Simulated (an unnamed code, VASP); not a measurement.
Sc3AlP: VASP beside the unnamed code

Contents of INCAR:

```
SYSTEM = Sc3AlP
PREC = Accurate
ENCUT = 600
EDIFF = 1E-7
ISMEAR = 0
SIGMA = 0.1
LREAL = .False.
LASPH = .True.
NELM = 100
ALGO = Normal
ISIF = 3
LWAVE = .False.
LCHARG = .False.
GGA = PE
IBRION = 2
NSW = 100
EDIFFG = -0.01
```

File KPOINTS:

```
regular mesh
0
Gamma
  8 8 8
  0 0 0
```

POSCAR

```
Sc3AlP
1.0
    4.9913421741      0.0000000000      0.0000000000
    0.0000000000      4.9913421741      0.0000000000
    0.0000000000      0.0000000000      4.9913421741
Sc Al P
3 1 1
Direct
    0.5000000000      0.0000000000      0.0000000000
    0.0000000000      0.5000000000      0.0000000000
    0.0000000000      0.0000000000      0.5000000000
    0.0000000000      0.0000000000      0.0000000000
    0.5000000000      0.5000000000      0.5000000000
```

Input for the unnamed code:

```yaml
crystal:
  lattice:
    - [4.9913421741, 0.0, 0.0]
    - [0.0, 4.9913421741, 0.0]
    - [0.0, 0.0, 4.9913421741]
  atoms:
    - { symbol: Sc, position: [0.5, 0.0, 0.0] }
    - { symbol: Sc, position: [0.0, 0.5, 0.0] }
    - { symbol: Sc, position: [0.0, 0.0, 0.5] }
    - { symbol: Al, position: [0.0, 0.0, 0.0] }
    - { symbol: P, position: [0.5, 0.5, 0.5] }
basis:
  ecutwfc: 420
kpoints:
  mp_grid: { grid: [8, 8, 8] }
hamiltonian:
  xc: pbe
scf:
  occupations: { method: gaussian, width: 0.1 }
output:
  forces: true
  stress: true
  eigenvalues: true
relax:
  adjacent_minimum: "off"
  f_tol: 0.01
  max_steps: 80
  cell: { stress_tol: 0.05 }
```

Change from the starting cell: species swapped into the KTaO3 type (Pm-3m, No. 221).

Alike in both runs: task relaxation of cell and atoms; functional PBE; k mesh 8 × 8 × 8; occupations gaussian, width 0.1 eV; no spin polarisation.

|  | VASP | unnamed code |
| --- | --- | --- |
| version | VASP 6.6.1 | unnamed code |
| potentials or method | VASP PAW PBE potentials, release 64 (Sc_sv, Al, P) | scalar-relativistic, plane waves, PAW |
| plane-wave cutoff (eV) | 600 | 420 |
| valence electrons in the cell | 41 | 41 |

The unnamed code gave:

```
gap on the k mesh at the Fermi level, each at its own relaxed structure (eV)  : none
relaxed volume (Å³/atom)                                                      : 25.12
relaxed length of the cell vector where the two differ most in proportion (Å) : 5.008
```

**Question.** What did VASP give for the same quantities?

**Answer.** gap on the k mesh at the Fermi level, each at its own relaxed structure (eV): none; relaxed volume (Å³/atom): 25.19; relaxed length of the cell vector where the two differ most in proportion (Å): 5.013.

A gap of «none» marks a metal or a gap that the smearing closes.

Run times:

- unnamed code: 36 s of wall time on 1 thread of an Intel Xeon Platinum 8259CL (Skylake/Cascade Lake), started by `dft run input.yaml --threads 1 --pin off --max-ram 2560MiB --backend cpu --events-out ev --progress --plain --runs-dir out`.

Each run was timed once on a shared host, so it is rough. The unnamed code's time covers its whole relaxation, of 4 steps. The unnamed code was a development build.
